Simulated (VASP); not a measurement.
# Fe (P6_3/mmc) in VASP: a series of runs, part 2 of 2

VASP 6.6.1.

### 3 Relaxation of cell and atoms, PBE, collinear spin, ferromagnetic start

This run uses another cell than the first one, of 11.36 Å³/atom.

INCAR reads:

```
SYSTEM = Fe
ALGO = Normal
EDIFF = 1E-6
EDIFFG = -0.005
ENCUT = 600
GGA = PE
IBRION = 2
ISIF = 3
ISMEAR = -1
ISPIN = 2
LASPH = .TRUE.
LCHARG = .FALSE.
LMAXMIX = 4
LORBIT = 11
LREAL = .FALSE.
LWAVE = .FALSE.
MAGMOM = 2.5 2.5
NELM = 150
NSW = 60
PREC = Accurate
SIGMA = 0.05
```

KPOINTS reads:

```
k-points
0
G
  17 17 9
  0 0 0
```

POSCAR reads:

```
Fe
1.0
    2.5302990833      0.0000000000      0.0000000000
   -1.2651495417      2.1913032853      0.0000000000
    0.0000000000      0.0000000000      4.0990845150
Fe
2
Direct
    0.3333333333      0.6666666667      0.2500000000
    0.6666666667      0.3333333333      0.7500000000
```

Potentials or basis: VASP PAW PBE potentials, release 64 (Fe).

Launch:

```sh
$ cat potpaw_PBE.64/Fe/POTCAR > POTCAR
$ mpirun -np 1 vasp_std > vasp.out
```

OUTCAR:

```text
SYSTEM = Fe
   EDIFF = 1E-6
   EDIFFG = -0.005
   ENCUT = 600
   GGA = PE
   IBRION = 2
   ISIF = 3
   ISMEAR = -1
   ISPIN = 2
   LASPH = .TRUE.
   LORBIT = 11
   LREAL = .FALSE.
   NELM = 150
   NSW = 60
   PREC = Accurate

 ion  position               nearest neighbor table
   1  0.333  0.667  0.250-   2 2.52   2 2.52   2 2.52   2 2.52   2 2.52   2 2.52
   2  0.667  0.333  0.750-   1 2.52   1 2.52   1 2.52   1 2.52   1 2.52   1 2.52

  LATTYP: Found a hexagonal cell.
 ALAT       =     2.5302990833
 C/A-ratio  =     1.6200000000

  Lattice vectors:

 A1 = (   2.5302990833,   0.0000000000,   0.0000000000)
 A2 = (  -1.2651495417,   2.1913032853,   0.0000000000)
 A3 = (   0.0000000000,   0.0000000000,   4.0990845150)

Analysis of symmetry for initial positions (statically):
=====================================================================
 Subroutine PRICEL returns:
 Original cell was already a primitive cell.

 Routine SETGRP: Setting up the symmetry group for a
 hexagonal supercell.

 Subroutine GETGRP returns: Found 24 space group operations
 (whereof 12 operations were pure point group operations)
 out of a pool of 24 trial point group operations.

The static configuration has the point symmetry D_3d.
 The point group associated with its full space group is D_6h.

Analysis of symmetry for dynamics (positions and initial velocities):
=====================================================================
 Subroutine PRICEL returns:
 Original cell was already a primitive cell.

[... 491 lines left out ...]
 fundamental gap:      0.0029183718
 Fermi energy:         6.9247769595

 spin component 1

 k-point     1 :       0.0000    0.0000    0.0000
  band No.  band energies     occupation
      1      -1.9995      1.00000
      2       1.9860      1.00000
      3       5.2692      1.00000
      4       5.2692      1.00000
      5       5.4038      1.00000
      6       5.7361      1.00000
      7       5.7361      1.00000
      8       6.0755      1.00000
      9       6.0755      1.00000
     10       7.4760      0.00002
     11       7.6350      0.00000
     12       7.6351      0.00000
     13      15.7217      0.00000
     14      28.8288      0.00000
[... 403 lines left out ...]
      4       3.7807      1.00000
      5       5.0338      1.00000
      6       5.4205      1.00000
      7       5.8098      1.00000
      8       6.4558      0.99992
      9       7.0344      0.10037
     10       7.5574      0.00000
     11       7.8460      0.00000
     12      14.2594      0.00000
     13      16.1744      0.00000
     14      20.3353      0.00000
     15      21.0889      0.00000

 [... further k-points ...]

 spin component 2

 k-point     1 :       0.0000    0.0000    0.0000
  band No.  band energies     occupation
      1      -1.9995      1.00000
      2       1.9860      1.00000
      3       5.2692      1.00000
      4       5.2692      1.00000
      5       5.4038      1.00000
      6       5.7361      1.00000
      7       5.7361      1.00000
      8       6.0755      1.00000
      9       6.0755      1.00000
     10       7.4760      0.00002
     11       7.6351      0.00000
     12       7.6351      0.00000
     13      15.7217      0.00000
     14      28.8288      0.00000
[... 444 lines left out ...]
  FREE ENERGIE OF THE ION-ELECTRON SYSTEM (eV)
  ---------------------------------------------------
  free  energy   TOTEN  =       -16.3176403505 eV

  energy  without entropy=      -16.2955485540  energy(sigma->0) =      -16.30659445

 reached required accuracy - stopping structural energy minimisation

 total charge

# of ion       s       p       d       tot
------------------------------------------
    1        0.536   0.638   6.341   7.516
    2        0.536   0.638   6.341   7.516
--------------------------------------------------
tot          1.073   1.277  12.682  15.032

 magnetization (x)

# of ion       s       p       d       tot
------------------------------------------
    1        0.000   0.000   0.000   0.000
    2        0.000   0.000   0.000   0.000
--------------------------------------------------
tot          0.000   0.000   0.000   0.000
```

OSZICAR:

```text
N       E                     dE             d eps       ncg     rms          rms(c)
DAV:   1     0.836293348706E+02    0.83629E+02   -0.79261E+03  9972   0.151E+03
DAV:   2    -0.160722635854E+02   -0.99702E+02   -0.91062E+02  9907   0.251E+02
[... 74 lines left out ...]
       N       E                     dE             d eps       ncg     rms          rms(c)
DAV:   1    -0.163184677087E+02   -0.93276E-03   -0.12866E-02  9942   0.218E+00    0.236E-01
DAV:   2    -0.163177373645E+02    0.73034E-03   -0.30695E-03 10852   0.120E+00    0.555E-02
DAV:   3    -0.163176551654E+02    0.82199E-04   -0.22887E-04 11062   0.322E-01    0.256E-02
DAV:   4    -0.163176406696E+02    0.14496E-04   -0.11754E-05 11274   0.377E-02    0.329E-03
DAV:   5    -0.163176403505E+02    0.31903E-06   -0.45372E-07  6406   0.874E-03
   9 F= -.16317640E+02 E0= -.16306594E+02  d E =-.532161E-04  mag=     0.0000
```

Wall time 6.6 min (1 thread of Intel Xeon 6975P-C, shared host); peak memory 0.24 GiB.

What came out:

```
Free energy                                           : -16.3176 eV
Relaxed volume                                        : 10.17 Å³/atom
Relaxed cell                                          : a = 2.459 Å, b = 2.459 Å, c = 3.885 Å, α = 90.00°, β = 90.00°, γ = 120.00°
Space group after relaxing (to 0.1 Å)                 : P6_3/mmc (No. 194)
Energy gained by relaxing                             : 107.5 meV/atom
Ionic steps                                           : 9
Pressure after relaxing                               : 0.1 GPa
Band gap on the k mesh                                : zero (filled and empty bands overlap)
Net moment                                            : 0.00 μB per cell
Valence electrons inside the program's atomic spheres : Fe 7.52
```

Step by step:
| step | energy change (eV) | largest force (eV/Å) | pressure (GPa) | volume (Å³) |
| --- | --- | --- | --- | --- |
| 1 | 0.0000 | 0.0000 | -24.61 | 22.73 |
| 2 | 0.2841 | 0.0000 | 63.52 | 17.45 |
| 3 | -0.2121 | 0.0000 | -0.89 | 20.41 |
| 4 | -0.2125 | 0.0000 | 0.18 | 20.34 |
| 5 | -0.2125 | 0.0000 | 0.83 | 20.29 |
| 6 | -0.2149 | 0.0000 | 0.44 | 20.32 |
| 7 | -0.2150 | 0.0000 | 0.52 | 20.31 |
| 8 | -0.2149 | 0.0000 | -0.69 | 20.40 |
| 9 | -0.2151 | 0.0000 | 0.05 | 20.35 |

Final structure:
```
Fe
1.0
     2.45910    0.00000    0.00000
    -1.22955    2.12964    0.00000
     0.00000    0.00000    3.88528
Fe
2
Cartesian
  0.0000 1.4198 0.9713
  1.2295 0.7099 2.9140
```

Caveat: the moments typed at the start vanished in this run.

### 4 Relaxation of shape and atoms at fixed volume, PBE, collinear spin, ferromagnetic start

This run uses another cell than the first one, of 4.59 Å³/atom.

INCAR reads:

```
ALGO = Normal
EDIFF = 1E-6
EDIFFG = -0.005
ENCUT = 600
GGA = PE
IBRION = 2
ISIF = 4
ISMEAR = -1
ISPIN = 2
LASPH = T
LCHARG = F
LMAXMIX = 4
LORBIT = 11
LREAL = F
LWAVE = F
MAGMOM = 2.5 2.5
NELM = 150
NSW = 50
PREC = Accurate
SIGMA = 0.05
```

KPOINTS reads:

```
k-points
0
Gamma
  17 17 9
```

POSCAR reads:

```
Fe
1.0
    1.8858302158      0.0000000000      0.0000000000
   -0.9429151079      1.6331768741      0.0000000000
    0.0000000000      0.0000000000      2.9805419079
Fe
2
Direct
    0.3333333333      0.6666666667      0.2500000000
    0.6666666667      0.3333333333      0.7500000000
```

Launch:

```sh
$ cat potpaw_PBE.64/Fe/POTCAR > POTCAR
$ mpirun -np 1 vasp_std > vasp.out
```

Run time: 49 s. Hardware: 1 thread of Intel Xeon 6975P-C (Granite Rapids), shared host; peak memory 0.15 GiB.

The run converged, but its numbers aren't listed here, since they failed a check.

Caveat: atoms lie so close that the PAW spheres overlap strongly, which falsifies energies and pressures; the moments typed at the start vanished in this run.

The gap in the log of VASP goes by the Fermi energy; the results here count the filled bands.